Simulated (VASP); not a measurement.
# BP in VASP: notebook

Aim: see how the results for BP move with the level of theory and the settings. Levels: PBEsol, HSE06, PBE, PBE0, PBEsol-based screened hybrid with 25 % exact exchange. Tasks: relaxation of cell and atoms, single point, relaxation of the atoms.

Everything below comes from runs of VASP 6.6.1. Logs are shortened: lines on timing, memory, paths and dates and some standing lists are left out, and cuts for length are marked.

## (1) The cell of the first run

Symmetry: F-43m, No. 216, cubic system. The conventional cell has a = 4.538 Å, b = 4.538 Å, c = 4.538 Å, α = 90.00°, β = 90.00°, γ = 90.00°. P (site symmetry -43m) has 4 B at 1.97 Å within 2.6 Å. B (site symmetry -43m) has 4 P at 1.97 Å within 2.6 Å.

## (2) Relaxation of cell and atoms, PBEsol

Contents of INCAR:

```
SYSTEM = BP
PREC = Accurate
ENCUT = 600
EDIFF = 1E-6
ISMEAR = -1
SIGMA = 0.05
LREAL = .False.
LASPH = .True.
NELM = 80
ALGO = Normal
ISIF = 3
LWAVE = .False.
LCHARG = .False.
GGA = PS
IBRION = 2
NSW = 80
EDIFFG = -0.02
```

Contents of KPOINTS:

```
Automatic mesh
0
Gamma
  10 10 10
  0 0 0
```

Contents of POSCAR:

```
BP
1.0
    0.0000000000      2.2690000000      2.2690000000
    2.2690000000      0.0000000000      2.2690000000
    2.2690000000      2.2690000000      0.0000000000
P B
1 1
Direct
    0.7500000000      0.7500000000      0.7500000000
    0.0000000000      0.0000000000      0.0000000000
```

Potentials or basis: VASP PAW PBE potentials, release 64 (P, B).

On the command line:

```
$ cat potpaw_PBE.64/P/POTCAR potpaw_PBE.64/B/POTCAR > POTCAR
$ mpirun -np 1 vasp_std > vasp.out
```

OUTCAR:

```text
SYSTEM = BP
   PREC = Accurate
   ENCUT = 600
   EDIFF = 1E-6
   ISMEAR = -1
   LREAL = .False.
   LASPH = .True.
   NELM = 80
   ISIF = 3
   GGA = PS
   IBRION = 2
   NSW = 80
   EDIFFG = -0.02

 ion  position               nearest neighbor table
   1  0.750  0.750  0.750-   2 1.97   2 1.97   2 1.97   2 1.97
   2  0.000  0.000  0.000-   1 1.97   1 1.97   1 1.97   1 1.97

  LATTYP: Found a face centered cubic cell.
 ALAT       =     4.5380000000

  Lattice vectors:

 A1 = (   0.0000000000,   2.2690000000,   2.2690000000)
 A2 = (   2.2690000000,   0.0000000000,   2.2690000000)
 A3 = (   2.2690000000,   2.2690000000,   0.0000000000)

Analysis of symmetry for initial positions (statically):
=====================================================================
 Subroutine PRICEL returns:
 Original cell was already a primitive cell.

 Routine SETGRP: Setting up the symmetry group for a
 face centered cubic supercell.

 Subroutine GETGRP returns: Found 24 space group operations
 (whereof 24 operations were pure point group operations)
 out of a pool of 48 trial point group operations.

The static configuration has the point symmetry T_d .

Analysis of symmetry for dynamics (positions and initial velocities):
=====================================================================
 Subroutine PRICEL returns:
 Original cell was already a primitive cell.

 Routine SETGRP: Setting up the symmetry group for a
 face centered cubic supercell.

 Subroutine GETGRP returns: Found 24 space group operations
 (whereof 24 operations were pure point group operations)
 out of a pool of 48 trial point group operations.

The dynamic configuration has the point symmetry T_d .

 Subroutine INISYM returns: Found 24 space group operations
 (whereof 24 operations are pure point group operations),
 and found     1 'primitive' translations

----------------------------------------------------------------------------------------

                                     Primitive cell

  volume of cell :      23.3633

  direct lattice vectors                    reciprocal lattice vectors
     0.000000000  2.269000000  2.269000000    -0.220361393  0.220361393  0.220361393
     2.269000000  0.000000000  2.269000000     0.220361393 -0.220361393  0.220361393
     2.269000000  2.269000000  0.000000000     0.220361393  0.220361393 -0.220361393

  length of vectors
     3.208850573  3.208850573  3.208850573     0.381677128  0.381677128  0.381677128

  position of ions in fractional coordinates (direct lattice)
     0.750000000  0.750000000  0.750000000
     0.000000000  0.000000000  0.000000000

  ion indices of the primitive-cell ions
   primitive index   ion index
                 1           1
                 2           2

----------------------------------------------------------------------------------------

 KPOINTS: Automatic mesh

Automatic generation of k-mesh.
 Grid dimensions read from file:
 generate k-points for:   10   10   10

 Generating k-lattice:

  Cartesian coordinates                     Fractional coordinates (reciprocal lattice)
    -0.022036139  0.022036139  0.022036139     0.100000000  0.000000000  0.000000000
     0.022036139 -0.022036139  0.022036139     0.000000000  0.100000000  0.000000000
     0.022036139  0.022036139 -0.022036139     0.000000000  0.000000000  0.100000000

  Length of vectors
     0.038167713  0.038167713  0.038167713

  Shift w.r.t. Gamma in fractional coordinates (k-lattice)
     0.000000000  0.000000000  0.000000000

 Subroutine IBZKPT returns following result:
 ===========================================

 Found     47 irreducible k-points:

 Following reciprocal coordinates:
            Coordinates               Weight
  0.000000  0.000000  0.000000      1.000000
  0.100000  0.000000  0.000000      8.000000
  0.200000  0.000000  0.000000      8.000000
  0.300000  0.000000  0.000000      8.000000
  0.400000  0.000000  0.000000      8.000000
  0.500000  0.000000  0.000000      4.000000
[... 16 lines left out ...]
  0.300000  0.300000  0.000000      6.000000
  0.400000  0.300000  0.000000     24.000000
 [... further k-points ...]
   k-points           NKPTS =     47   k-points in BZ     NKDIM =     47   number of bands    NBANDS=      8
   number of dos      NEDOS =    301   number of ions     NIONS =      2
   total plane-waves  NPLWV =  21952
   dimension x,y,z NGX =    28 NGY =   28 NGZ =   28
   dimension x,y,z NGXF=    56 NGYF=   56 NGZF=   56
   ions per type =               1   1
   NGX,Y,Z   is equivalent  to a cutoff of  14.51, 14.51, 14.51 a.u.
   NGXF,Y,Z  is equivalent  to a cutoff of  29.01, 29.01, 29.01 a.u.
 SYSTEM =  BP
   PREC   = accura    normal or accurate (medium, high low for compatibility)
   ISTART =      0    job   : 0-new  1-cont  2-samecut
   ICHARG =      2    charge: 1-file 2-atom 10-const
   ISPIN  =      1    spin polarized calculation?
   LNONCOLLINEAR =      F non collinear calculations
   LSORBIT =      F    spin-orbit coupling
   LASPH  =      T    aspherical Exc in radial PAW
   ENCUT  =  600.0 eV  44.10 Ry    6.64 a.u.   6.41  6.41  6.41*2*pi/ulx,y,z
   NELM   =     80;   NELMIN=  2; NELMDL= -5     # of ELM steps
   EDIFF  = 0.1E-05   stopping-criterion for ELM
   LREAL  =      F    real-space projection
   EDIFFG = -.2E-01   stopping-criterion for IOM
   NSW    =     80    number of steps for IOM
   IBRION =      2    ionic relax: 0-MD 1-quasi-New 2-CG
   NFREE  =      1    steps in history (QN), initial steepest desc. (CG)
   ISIF   =      3    stress and relaxation
   ISYM   =      2    0-nonsym 1-usesym 2-fastsym
   POTIM  = 0.5000    time-step for ionic-motion
   TEBEG  =    0.0;   TEEND  =   0.0 temperature during run
   PSTRESS=    0.0 pullay stress
   NELECT =       8.0000    total number of electrons
   NUPDOWN=      -1.0000    fix difference up-down
   EMIN   =  10.00;   EMAX   =-10.00  energy-range for DOS
   EFERMI =   0.00;   METHOD = LEGACY
   ISMEAR =    -1;   SIGMA  =   0.05  broadening in eV -4-tet -1-fermi 0-gaus
   EFERMI_NEDOS =   21; number of points for ismear=-14 and -15
   IALGO  =     38    algorithm
   IMIX   =      4    mixing-type and parameters
     AMIX     =   0.40;   BMIX     =  1.00
     AMIX_MAG =   1.60;   BMIX_MAG =  1.00
  volume/ion in A,a.u.               =      11.68        78.83
  Fermi-wavevector in a.u.,A,eV,Ry     =   1.145320  2.164342 17.847562  1.311759
  Thomas-Fermi vector in A             =   2.282009
   LORBIT       =      0    0 simple, 1 ext, 2 COOP (PROOUT), +10 PAW based schemes
   GGA     = PS    functional components
   LHFCALC =     F    Hartree Fock is set to
   AEXX    =    0.0000 exact exchange contribution
   IVDW    =     0    specifies the selected vdW correction
   LEPSILON=     F    determine dielectric tensor
   LRPA    =     F    only Hartree local field effects (RPA)
 conjugate gradient relaxation of ions
 non-spin polarized calculation
  energy-cutoff  :      600.00
  volume of cell :       23.36
 maximum number of plane-waves:       794
 NGX is ok and might be reduce to    28
   NGX = 13   NGY = 13   NGZ = 13

--------------------------------------- Ionic step        1  -------------------------------------------

 number of electron       8.0000000 magnetization

 Free energy of the ion-electron system (eV)
  ---------------------------------------------------
  ext. energy  EPLUGINS =         0.00000000
  ---------------------------------------------------
  free energy    TOTEN  =       -13.67383585 eV

  energy without entropy =      -13.67383572  energy(sigma->0) =      -13.67383579

------------------------ aborting loop because EDIFF is reached ----------------------------------------

  FORCE on cell =-STRESS in cart. coord.  units (eV):
  Direction    XX          YY          ZZ          XY          YZ          ZX
  --------------------------------------------------------------------------------------
  -------------------------------------------------------------------------------------
  Total       -0.2701182     -0.2701182     -0.2701182     -0.0000000      0.0000000     -0.0000000
  in kB      -18.5238356    -18.5238356    -18.5238356     -0.0000000      0.0000000     -0.0000000
  external PRESSURE =     -18.5238356 kB  Pullay stress =       0.0000000 kB
[... 57 lines left out ...]
  energy  without entropy=      -13.6744849286  energy(sigma->0) =      -13.67448502

--------------------------------------- Ionic step        3  -------------------------------------------

 number of electron       8.0000000 magnetization

 Free energy of the ion-electron system (eV)
  ---------------------------------------------------
  ext. energy  EPLUGINS =         0.00000000
  ---------------------------------------------------
  free energy    TOTEN  =       -13.67535476 eV

  energy without entropy =      -13.67535461  energy(sigma->0) =      -13.67535468

 E-fermi :   8.0773     XC(G=0): -11.0930

 val. band max:        7.5378176136   @ k =   0.0000   0.0000   0.0000
 cond. band min:       8.6542961373   @ k =   0.4000   0.4000   0.0000
 fundamental gap:      1.1164785237
 Fermi energy:         8.0772674575

 k-point     1 :       0.0000    0.0000    0.0000
  band No.  band energies     occupation
      1      -8.0601      2.00000
      2       7.5378      1.99996
      3       7.5378      1.99996
      4       7.5378      1.99996
      5      10.9113      0.00000
      6      10.9113      0.00000
      7      10.9113      0.00000
      8      15.0509      0.00000
[... 243 lines left out ...]
 k-point    24 :       0.4000    0.3000    0.0000
  band No.  band energies     occupation
      1      -5.0798      2.00000
      2       1.3491      2.00000
      3       3.4066      2.00000
      4       3.9589      2.00000
      5       9.2412      0.00000
      6      11.0313      0.00000
      7      17.0650      0.00000
      8      17.0686      0.00000

 [... further k-points ...]
[... 5 lines left out ...]
  --------------------------------------------------------------------------------------
  -------------------------------------------------------------------------------------
  Total        0.0005615      0.0005615      0.0005615      0.0000000      0.0000000      0.0000000
  in kB        0.0389414      0.0389414      0.0389414      0.0000000      0.0000000      0.0000000
  external PRESSURE =       0.0389414 kB  Pullay stress =       0.0000000 kB
[... 17 lines left out ...]
  FREE ENERGIE OF THE ION-ELECTRON SYSTEM (eV)
  ---------------------------------------------------
  free  energy   TOTEN  =       -13.6753547630 eV

  energy  without entropy=      -13.6753546055  energy(sigma->0) =      -13.67535468

 reached required accuracy - stopping structural energy minimisation
```

Wall time 19 s (1 thread of AMD EPYC 7R13 (Zen 3), shared host); peak memory 0.12 GiB.

What came out:

* Free energy: -13.6754 eV
* Relaxed volume: 11.55 Å³/atom
* Relaxed cell: a = 3.197 Å, b = 3.197 Å, c = 3.197 Å, α = 60.00°, β = 60.00°, γ = 60.00°
* Space group after relaxing (to 0.1 Å): F-43m (No. 216)
* Energy gained by relaxing: 0.8 meV/atom
* Ionic steps: 3
* Pressure after relaxing: 0.0 GPa
* Band gap on the k mesh: 1.12 eV (least direct gap 3.37 eV)

The path:
| step | energy change (eV) | largest force (eV/Å) | pressure (GPa) | volume (Å³) |
| --- | --- | --- | --- | --- |
| 1 | 0.0000 | 0.0000 | -1.85 | 23.36 |
| 2 | -0.0006 | 0.0000 | 1.45 | 22.91 |
| 3 | -0.0015 | 0.0000 | 0.00 | 23.10 |

Final structure:
```
P B
1.0
     0.00000    2.26055    2.26055
     2.26055    0.00000    2.26055
     2.26055    2.26055    0.00000
P B
1 1
Cartesian
  3.3908 3.3908 3.3908
  0.0000 0.0000 0.0000
```

Levels at points of the mesh, in eV from the valence-band top:
```tsv
k point	band 2	band 3	band 4	band 5	band 6	band 7
(0.00, 0.00, 0.00)	0.00	0.00	0.00	3.37	3.37	3.37
(0.50, 0.00, 0.00)	-9.18	-1.78	-1.78	3.80	4.66	4.66
(0.50, 0.50, 0.00)	-8.66	-4.19	-4.19	1.20	1.51	12.20
```

Caveat: the PAW data sets were made with another functional, which shifts forces and pressure a little. As with any semilocal functional, this PBEsol gap is likely too small.

(Part 1 of 3 ends here.)
